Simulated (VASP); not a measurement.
# Bi (P6_3/mmc) in VASP: notebook

Runs on Bi. Level: PBEsol. Tasks: relaxation of cell and atoms, single point.

All numbers are computed with VASP 6.6.1; they aren't measurements. Logs are shortened: lines on timing, memory, paths and dates and some standing lists are left out, and cuts for length are marked.

**1. The cell of the first run**

Symmetry: P6_3/mmc, No. 194, hexagonal system. The conventional cell has a = 3.023 Å, b = 3.023 Å, c = 4.694 Å, α = 90.00°, β = 90.00°, γ = 120.00°. Within 3.9 Å of Bi (site symmetry -6m2) lie 12 Bi at 2.93 to 3.02 Å.

This isn't the form of Bi at room conditions, which is rhombohedral.

**2. Relaxation of cell and atoms, PBEsol**

The input, INCAR:

```
ALGO = Fast
EDIFF = 1E-6
EDIFFG = -0.05
ENCUT = 600
GGA = PS
IBRION = 2
ISIF = 3
ISMEAR = 0
LASPH = T
LCHARG = F
LREAL = F
LWAVE = F
NELM = 60
NSW = 80
PREC = Accurate
SIGMA = 0.1
```

The input, KPOINTS:

```
k-points
0
Gamma
  6 6 4
```

The input, POSCAR:

```
Bi
1.0
    3.0233534626      0.0000000000      0.0000000000
   -1.5116767313      2.6183009032      0.0000000000
    0.0000000000      0.0000000000      4.6942735627
Bi
2
Direct
    0.3333333333      0.6666666667      0.2500000000
    0.6666666667      0.3333333333      0.7500000000
```

Potentials or basis: VASP PAW PBE potentials, release 64 (Bi_d).

Launch:

```
cat potpaw_PBE.64/Bi_d/POTCAR > POTCAR
mpirun -np 1 vasp_std > vasp.out
```

OUTCAR:

```text
EDIFF = 1E-6
   EDIFFG = -0.05
   ENCUT = 600
   GGA = PS
   IBRION = 2
   ISIF = 3
   ISMEAR = 0
   LASPH = T
   LREAL = F
   NELM = 60
   NSW = 80
   PREC = Accurate

 ion  position               nearest neighbor table
   1  0.333  0.667  0.250-   2 2.93   2 2.93   2 2.93   2 2.93   2 2.93   2 2.93
   2  0.667  0.333  0.750-   1 2.93   1 2.93   1 2.93   1 2.93   1 2.93   1 2.93

  LATTYP: Found a hexagonal cell.
 ALAT       =     3.0233534626
 C/A-ratio  =     1.5526711054

  Lattice vectors:

 A1 = (   3.0233534626,   0.0000000000,   0.0000000000)
 A2 = (  -1.5116767313,   2.6183009032,   0.0000000000)
 A3 = (   0.0000000000,   0.0000000000,   4.6942735627)

Analysis of symmetry for initial positions (statically):
=====================================================================
 Subroutine PRICEL returns:
 Original cell was already a primitive cell.

 Routine SETGRP: Setting up the symmetry group for a
 hexagonal supercell.

 Subroutine GETGRP returns: Found 24 space group operations
 (whereof 12 operations were pure point group operations)
 out of a pool of 24 trial point group operations.

The static configuration has the point symmetry D_3d.
 The point group associated with its full space group is D_6h.

Analysis of symmetry for dynamics (positions and initial velocities):
=====================================================================
 Subroutine PRICEL returns:
 Original cell was already a primitive cell.

 Routine SETGRP: Setting up the symmetry group for a
 hexagonal supercell.

 Subroutine GETGRP returns: Found 24 space group operations
 (whereof 12 operations were pure point group operations)
 out of a pool of 24 trial point group operations.

The dynamic configuration has the point symmetry D_3d.
 The point group associated with its full space group is D_6h.

 Subroutine INISYM returns: Found 24 space group operations
 (whereof 12 operations are pure point group operations),
 and found     1 'primitive' translations

----------------------------------------------------------------------------------------

                                     Primitive cell

  volume of cell :      37.1601

  direct lattice vectors                    reciprocal lattice vectors
     3.023353463  0.000000000  0.000000000     0.330758548  0.190963536  0.000000000
    -1.511676731  2.618300903  0.000000000     0.000000000  0.381927073  0.000000000
     0.000000000  0.000000000  4.694273563     0.000000000  0.000000000  0.213025506

  length of vectors
     3.023353463  3.023353463  4.694273563     0.381927073  0.381927073  0.213025506

  position of ions in fractional coordinates (direct lattice)
     0.333333333  0.666666667  0.250000000
     0.666666667  0.333333333  0.750000000

  ion indices of the primitive-cell ions
   primitive index   ion index
                 1           1
                 2           2

----------------------------------------------------------------------------------------

 KPOINTS: k-points

Automatic generation of k-mesh.
 Grid dimensions read from file:
 generate k-points for:    6    6    4

 Generating k-lattice:

  Cartesian coordinates                     Fractional coordinates (reciprocal lattice)
     0.055126425  0.031827256  0.000000000     0.166666667  0.000000000  0.000000000
     0.000000000  0.063654512  0.000000000     0.000000000  0.166666667  0.000000000
     0.000000000  0.000000000  0.053256376     0.000000000  0.000000000  0.250000000

  Length of vectors
     0.063654512  0.063654512  0.053256376

  Shift w.r.t. Gamma in fractional coordinates (k-lattice)
     0.000000000  0.000000000  0.000000000

 Subroutine IBZKPT returns following result:
 ===========================================

 Found     21 irreducible k-points:

 Following reciprocal coordinates:
            Coordinates               Weight
  0.000000  0.000000  0.000000      1.000000
  0.166667 -0.000000  0.000000      6.000000
  0.333333  0.000000  0.000000      6.000000
  0.500000  0.000000  0.000000      3.000000
  0.166667  0.166667  0.000000      6.000000
  0.333333  0.166667  0.000000     12.000000
[... 13 lines left out ...]
  0.333333  0.166667  0.500000     12.000000
  0.333333  0.333333  0.500000      2.000000
   k-points           NKPTS =     21   k-points in BZ     NKDIM =     21   number of bands    NBANDS=     19
   number of dos      NEDOS =    301   number of ions     NIONS =      2
   total plane-waves  NPLWV =  23040
   dimension x,y,z NGX =    24 NGY =   24 NGZ =   40
   dimension x,y,z NGXF=    48 NGYF=   48 NGZF=   80
   ions per type =               2
   NGX,Y,Z   is equivalent  to a cutoff of  13.20, 13.20, 14.17 a.u.
   NGXF,Y,Z  is equivalent  to a cutoff of  26.39, 26.39, 28.33 a.u.
 SYSTEM =  unknown system
   PREC   = accura    normal or accurate (medium, high low for compatibility)
   ISTART =      0    job   : 0-new  1-cont  2-samecut
   ICHARG =      2    charge: 1-file 2-atom 10-const
   ISPIN  =      1    spin polarized calculation?
   LNONCOLLINEAR =      F non collinear calculations
   LSORBIT =      F    spin-orbit coupling
   LASPH  =      T    aspherical Exc in radial PAW
   ENCUT  =  600.0 eV  44.10 Ry    6.64 a.u.   6.04  6.04  9.38*2*pi/ulx,y,z
   NELM   =     60;   NELMIN=  2; NELMDL= -5     # of ELM steps
   EDIFF  = 0.1E-05   stopping-criterion for ELM
   LREAL  =      F    real-space projection
   EDIFFG = -.5E-01   stopping-criterion for IOM
   NSW    =     80    number of steps for IOM
   IBRION =      2    ionic relax: 0-MD 1-quasi-New 2-CG
   NFREE  =      1    steps in history (QN), initial steepest desc. (CG)
   ISIF   =      3    stress and relaxation
   ISYM   =      2    0-nonsym 1-usesym 2-fastsym
   POTIM  = 0.5000    time-step for ionic-motion
   TEBEG  =    0.0;   TEEND  =   0.0 temperature during run
   PSTRESS=    0.0 pullay stress
   NELECT =      30.0000    total number of electrons
   NUPDOWN=      -1.0000    fix difference up-down
   EMIN   =  10.00;   EMAX   =-10.00  energy-range for DOS
   EFERMI =   0.00;   METHOD = LEGACY
   ISMEAR =     0;   SIGMA  =   0.10  broadening in eV -4-tet -1-fermi 0-gaus
   EFERMI_NEDOS =   21; number of points for ismear=-14 and -15
   IALGO  =     68    algorithm
   IMIX   =      4    mixing-type and parameters
     AMIX     =   0.40;   BMIX     =  1.00
     AMIX_MAG =   1.60;   BMIX_MAG =  1.00
  volume/ion in A,a.u.               =      18.58       125.38
  Fermi-wavevector in a.u.,A,eV,Ry     =   1.524367  2.880637 31.615799  2.323696
  Thomas-Fermi vector in A             =   2.632684
   LORBIT       =      0    0 simple, 1 ext, 2 COOP (PROOUT), +10 PAW based schemes
   GGA     = PS    functional components
   LHFCALC =     F    Hartree Fock is set to
   AEXX    =    0.0000 exact exchange contribution
   IVDW    =     0    specifies the selected vdW correction
   LEPSILON=     F    determine dielectric tensor
   LRPA    =     F    only Hartree local field effects (RPA)
 conjugate gradient relaxation of ions
 non-spin polarized calculation
 RMM-DIIS sequential band-by-band and
 Gauss-broadening in eV      SIGMA  =   0.10
  energy-cutoff  :      600.00
  volume of cell :       37.16
 maximum number of plane-waves:      1260
   NGX = 13   NGY = 13   NGZ = 19

--------------------------------------- Ionic step        1  -------------------------------------------

 number of electron      29.9999999 magnetization

 Free energy of the ion-electron system (eV)
  ---------------------------------------------------
  ext. energy  EPLUGINS =         0.00000000
  ---------------------------------------------------
  free energy    TOTEN  =        -4.31160242 eV

  energy without entropy =       -4.30404356  energy(sigma->0) =       -4.30782299

 E-fermi :  16.2392     XC(G=0): -13.1444

 val. band max:       16.2206919709   @ k =   0.0000   0.0000   0.5000
 cond. band min:      16.2740234560   @ k =   0.1667  -0.0000   0.5000
 fundamental gap:      0.0533314852
 Fermi energy:        16.2392023272

 k-point     1 :       0.0000    0.0000    0.0000
  band No.  band energies     occupation
      1      -8.0426      2.00000
      2      -7.8099      2.00000
      3      -7.7777      2.00000
      4      -7.7777      2.00000
      5      -7.7184      2.00000
      6      -7.7184      2.00000
[... 11 lines left out ...]
     18      24.3159      0.00000
     19      24.4322      0.00000
[... 471 lines left out ...]
  energy  without entropy=       -4.3040435559  energy(sigma->0) =       -4.30782299

--------------------------------------- Ionic step        2  -------------------------------------------

 number of electron      29.9999917 magnetization

 E-fermi :   1.3872     XC(G=0):  -7.4700

 val. band max:        1.3399413333   @ k =   0.3333   0.1667   0.2500
 cond. band min:       1.4462535966   @ k =   0.1667  -0.0000   0.0000
 fundamental gap:      0.1063122633
 Fermi energy:         1.3872459331

 k-point     1 :       0.0000    0.0000    0.0000
  band No.  band energies     occupation
      1     -21.5331      2.00000
      2     -21.5331      2.00000
      3     -21.5328      2.00000
      4     -21.5328      2.00000
      5     -21.5246      2.00000
      6     -21.5239      2.00000
[... 11 lines left out ...]
     18       4.9887      0.00000
     19       6.1387      0.00000
[... 503 lines left out ...]
  FREE ENERGIE OF THE ION-ELECTRON SYSTEM (eV)
  ---------------------------------------------------
  free  energy   TOTEN  =        -8.4473669175 eV

  energy  without entropy=       -8.4448146923  energy(sigma->0) =       -8.44609080

[... ionic steps 4 to 8 ...]

--------------------------------------- Ionic step        9  -------------------------------------------

 number of electron      30.0000002 magnetization

------------------------ aborting loop because EDIFF is reached ----------------------------------------

  FORCE on cell =-STRESS in cart. coord.  units (eV):
  Direction    XX          YY          ZZ          XY          YZ          ZX
  --------------------------------------------------------------------------------------
  -------------------------------------------------------------------------------------
  Total       -0.1946940     -0.1946940     -0.2222454      0.0000000      0.0000000      0.0000000
  in kB       -5.1897839     -5.1897839     -5.9241966      0.0000000      0.0000000      0.0000000
  external PRESSURE =      -5.4345881 kB  Pullay stress =       0.0000000 kB
[... 57 lines left out ...]
  energy  without entropy=       -8.5296258896  energy(sigma->0) =       -8.53104069

--------------------------------------- Ionic step       11  -------------------------------------------

 number of electron      30.0000004 magnetization

 Free energy of the ion-electron system (eV)
  ---------------------------------------------------
  ext. energy  EPLUGINS =         0.00000000
  ---------------------------------------------------
  free energy    TOTEN  =        -8.53271669 eV

  energy without entropy =       -8.52979437  energy(sigma->0) =       -8.53125553

 E-fermi :   8.6544     XC(G=0): -10.6523

 val. band max:        8.5590756734   @ k =   0.5000   0.0000   0.0000
 cond. band min:       8.7572513270   @ k =   0.1667   0.1667   0.5000
 fundamental gap:      0.1981756536
 Fermi energy:         8.6544356302

 k-point     1 :       0.0000    0.0000    0.0000
  band No.  band energies     occupation
      1     -14.6703      2.00000
      2     -14.6659      2.00000
      3     -14.6659      2.00000
      4     -14.6573      2.00000
      5     -14.6565      2.00000
      6     -14.6565      2.00000
[... 11 lines left out ...]
     18      13.7676      0.00000
     19      15.9111      0.00000
[... 467 lines left out ...]
  FREE ENERGIE OF THE ION-ELECTRON SYSTEM (eV)
  ---------------------------------------------------
  free  energy   TOTEN  =        -8.5327166881 eV

  energy  without entropy=       -8.5297943679  energy(sigma->0) =       -8.53125553

 reached required accuracy - stopping structural energy minimisation
```

Wall time 2.4 min (1 thread of Intel Xeon 8259CL, shared host); peak memory 0.16 GiB.

What came out:

| Quantity | Value |
| --- | --- |
| Free energy | -8.5327 eV |
| Relaxed volume | 29.79 Å³/atom |
| Relaxed cell | a = 3.446 Å, b = 3.446 Å, c = 5.791 Å, α = 90.00°, β = 90.00°, γ = 120.00° |
| Space group after relaxing (to 0.1 Å) | P6_3/mmc (No. 194) |
| Energy gained by relaxing | 2110.6 meV/atom |
| Ionic steps | 11 |
| Pressure after relaxing | 0.0 GPa |
| Band gap on the k mesh | zero (bands 15 and 16 overlap by 7.57 eV) |

The path:
| step | energy change (eV) | largest force (eV/Å) | pressure (GPa) | volume (Å³) |
| --- | --- | --- | --- | --- |
| 1 | 0.0000 | 0.0000 | 90.10 | 37.16 |
| 2 | -0.7053 | 0.0000 | -7.76 | 126.17 |
| 3 | -4.1358 | 0.0000 | -4.10 | 64.63 |
| 4 | -4.1800 | 0.0000 | -2.40 | 62.38 |
| 5 | -4.1970 | 0.0000 | -0.10 | 59.89 |
| 6 | -4.1965 | 0.0000 | -0.58 | 60.42 |
| 7 | -4.2192 | 0.0000 | -0.59 | 60.18 |
| 8 | -4.2202 | 0.0000 | -0.55 | 60.12 |
| 9 | -4.2202 | 0.0000 | -0.54 | 60.11 |
| 10 | -4.2209 | 0.0000 | 0.30 | 59.29 |
| 11 | -4.2211 | 0.0000 | 0.01 | 59.57 |

Final structure:
```xyz
2
Lattice="3.4465 0.0000 0.0000 -1.7232 2.9847 0.0000 0.0000 0.0000 5.7913" Properties=species:S:1:pos:R:3 pbc="T T T"
Bi    0.0000    1.9898    1.4478
Bi    1.7232    0.9949    4.3435
```

Levels at points of the mesh, in eV from the Fermi level:
| k point | band 11 | band 12 | band 13 | band 14 | band 15 | band 16 | band 17 | band 18 | band 19 |
| --- | --- | --- | --- | --- | --- | --- | --- | --- | --- |
| (0.00, 0.00, 0.00) | -14.21 | -11.34 | -5.87 | 3.57 | 3.57 | 4.62 | 5.11 | 5.11 | 7.26 |
| (0.50, 0.00, 0.00) | -11.13 | -10.08 | -4.99 | -3.61 | -2.30 | -0.10 | 0.29 | 3.25 | 4.73 |
| (0.00, 0.00, 0.50) | -13.16 | -13.16 | -1.64 | -1.64 | 4.30 | 4.30 | 4.30 | 4.30 | 8.08 |
| (0.50, 0.00, 0.50) | -10.54 | -10.54 | -5.38 | -5.38 | 1.18 | 1.18 | 1.47 | 1.47 | 5.34 |

Caveat: the k points lie up to 0.35 Å⁻¹ apart in the final cell, too coarse for converged energies and pressures of a metal; the volume moved by over 15 % at a fixed basis, so the end points are rough; the PAW data sets were made with another functional, which shifts forces and pressure a little; spin-orbit coupling is left out, which moves the levels of the heavy elements. Zero-point motion and thermal expansion aren't in these numbers.

**3. Single point, PBEsol**

This run uses another cell than the first one, of 30.00 Å³/atom.

The input, INCAR:

```
SYSTEM = Bi
PREC = Accurate
ENCUT = 520
EDIFF = 1E-6
ISMEAR = 0
SIGMA = 0.1
LREAL = .FALSE.
LASPH = .TRUE.
NELM = 100
ALGO = Normal
ISIF = 2
LWAVE = .FALSE.
LCHARG = .TRUE.
GGA = PS
LELF = .TRUE.
LVHAR = .TRUE.
NBANDS = 22
```

The input, KPOINTS:

```
Automatic mesh
0
G
  12 12 8
  0 0 0
```

The input, POSCAR:

```
Bi
1.0
    3.4700769523      0.0000000000      0.0000000000
   -1.7350384761      3.0051747938      0.0000000000
    0.0000000000      0.0000000000      5.7527500813
Bi
2
Direct
    0.3333333333      0.6666666667      0.2500000000
    0.6666666667      0.3333333333      0.7500000000
```

Potentials or basis: VASP PAW PBE potentials, release 64 (Bi_d).

Launch:

```
cat potpaw_PBE.64/Bi_d/POTCAR > POTCAR
mpirun -np 1 vasp_std > vasp.out
```

Run time: 98 s. Hardware: 1 thread of Intel Xeon 8259CL, shared host; peak memory 0.25 GiB.

It converged, with:

| Property | Result |
| --- | --- |
| Free energy | -8.4308 eV |
| Pressure | -0.1 GPa |
| Band gap on the k mesh | zero (bands 15 and 16 overlap by 7.37 eV) |

Levels at points of the mesh, in eV from the Fermi level:
```csv
k point,band 13,band 14,band 15,band 16,band 17,band 18
"(0.00, 0.00, 0.00)",-5.61,3.60,3.60,4.99,5.19,5.19
"(0.50, 0.00, 0.00)",-4.70,-3.27,-2.11,0.10,0.41,3.45
"(0.00, 0.00, 0.50)",-1.31,-1.31,4.35,4.35,4.35,4.35
"(0.50, 0.00, 0.50)",-5.12,-5.12,1.44,1.44,1.61,1.61
```

Caveat: the PAW data sets were made with another functional, which shifts forces and pressure a little; spin-orbit coupling is left out, which moves the levels of the heavy elements.
